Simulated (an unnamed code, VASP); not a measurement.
# AlN in VASP and in the unnamed code

```xyz
4
Lattice="3.0886 0.0000 0.0000 -1.5443 2.6748 0.0000 0.0000 0.0000 5.0093" Properties=species:S:1:pos:R:3 pbc="T T T"
Al    0.0000    1.7832    0.0076
Al    1.5443    0.8916    2.5123
N     0.0000    1.7832    1.9210
N     1.5443    0.8916    4.4256
```

Change from the starting cell: engineering shear strain xz +0.0000, normal strain along z +0.0133.

Alike in both runs: task relaxation of the atoms; functional LDA; k mesh 9 × 9 × 6; occupations gaussian, width 0.05 eV; no spin polarisation.

|  | VASP | unnamed code |
| --- | --- | --- |
| version | VASP 6.6.1 | unnamed code |
| potentials or method | VASP PAW LDA potentials, release 64 (Al, N), cutoff 520 eV | scalar-relativistic, plane waves, PAW |
| valence electrons in the cell | 16 | 16 |

```tsv
	VASP	unnamed code	unnamed code less VASP
gap on the k mesh at the Fermi level, each at its own relaxed structure (eV)	4.37	4.37	-0.007
```

LDA's correlation is that of Perdew and Zunger in VASP and of Perdew and Wang (1992) in the unnamed code. The unnamed code's warnings: stress scf threshold loose.

Run times:

- unnamed code: 9 s of wall time on 1 thread of an Intel Xeon Platinum 8259CL (Skylake/Cascade Lake), started by `dft run input.yaml --threads 1 --pin off --max-ram 2048MiB --backend cpu --events-out ev --progress --plain --runs-dir out`.

Each run was timed once on a host shared with other jobs, which can slow it. The unnamed code's time covers its whole relaxation, of 4 steps. The unnamed code was a development build. These times show the scale of the cost.
